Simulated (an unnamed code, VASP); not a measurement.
# TaSeS in VASP and in the unnamed code

INCAR

```
SYSTEM = TaSeS
  PREC = Accurate
  ENCUT = 400
  EDIFF = 1E-6
  ISMEAR = 0
  SIGMA = 0.1
  LREAL = .False.
  LASPH = .True.
  NELM = 120
  ALGO = Normal
  ISIF = 2
  LWAVE = .False.
  LCHARG = .True.
  LDIPOL = .True.
  IDIPOL = 3
  DIPOL = 0.5 0.5 0.500
  GGA = PE
  IVDW = 12
  LELF = .True.
  LVHAR = .True.
  LVACPOTAV = .True.
  NBANDS = 18
  GGA_COMPAT = .False.
  NELMDL = -8
```

File KPOINTS:

```
regular mesh
0
Gamma
  6 6 1
  0 0 0
```

The input POSCAR:

```
TaSeS
1.0
    3.6357152000      0.0000000000      0.0000000000
   -1.8178576000      3.1486217241      0.0000000000
    0.0000000000      0.0000000000     32.0000000000
Ta S Se
1 1 1
Direct
    0.0000000000      0.0000000000      0.5000000000
    0.3333333333      0.6666666667      0.5533326353
    0.3333333333      0.6666666667      0.4466673647
```

Input for the unnamed code:

```yaml
crystal:
  lattice:
    - [3.6357152, 0.0, 0.0]
    - [-1.8178576, 3.1486217241, 0.0]
    - [0.0, 0.0, 32.0]
  atoms:
    - { symbol: Ta, position: [0.0, 0.0, 0.5] }
    - { symbol: S, position: [0.3333333333, 0.6666666667, 0.5533326353] }
    - { symbol: Se, position: [0.3333333333, 0.6666666667, 0.4466673647] }
  periodic: [true, true, false]
basis:
  ecutwfc: 420
kpoints:
  mp_grid: { grid: [6, 6, 1] }
hamiltonian:
  xc: pbe
  dispersion: d3bj
scf:
  occupations: { method: gaussian, width: 0.1 }
output:
  forces: true
  stress: true
  eigenvalues: true
```

Alike in both runs: task single point; functional PBE; dispersion D3(BJ); k mesh 6 × 6 × 1; occupations gaussian, width 0.1 eV; no spin polarisation.

```csv
,VASP,unnamed code
version,VASP 6.6.1,unnamed code
potentials or method,"VASP PAW PBE potentials, release 64 (Ta_pv, S, Se)","scalar-relativistic, plane waves, PAW"
plane-wave cutoff (eV),400,420
valence electrons in the cell,23,35
```

|  | VASP | unnamed code | unnamed code less VASP |
| --- | --- | --- | --- |
| gap on the k mesh at the Fermi level (eV) | none | none | - |
| rms of the force components (eV/Å) | 1.101 | 1.100 | -0.0004 |
| work function, face that differs most (eV) | 6.05 | 6.06 | +0.013 |

Atom by atom the forces differ by 0.006 eV/Å (rms over components). A gap of «none» marks a metal or a gap that the smearing closes. VASP's potentials hold 23 valence electrons a cell and the unnamed code's 35, so a difference there can come from the potentials and not from the codes.

Spin-orbit coupling is off throughout.

Time and hardware:

- unnamed code: 5.9 s of wall time on 1 thread of an Arm Neoverse V1, started by `dft run input.yaml --threads 1 --pin off --max-ram 3072MiB --backend cpu --events-out ev --progress --plain --runs-dir out`.

Each time is that of a single run on a shared host, so it is rough. A time includes anything else that the run computed. The unnamed code was a development build. These times show the scale of the cost.
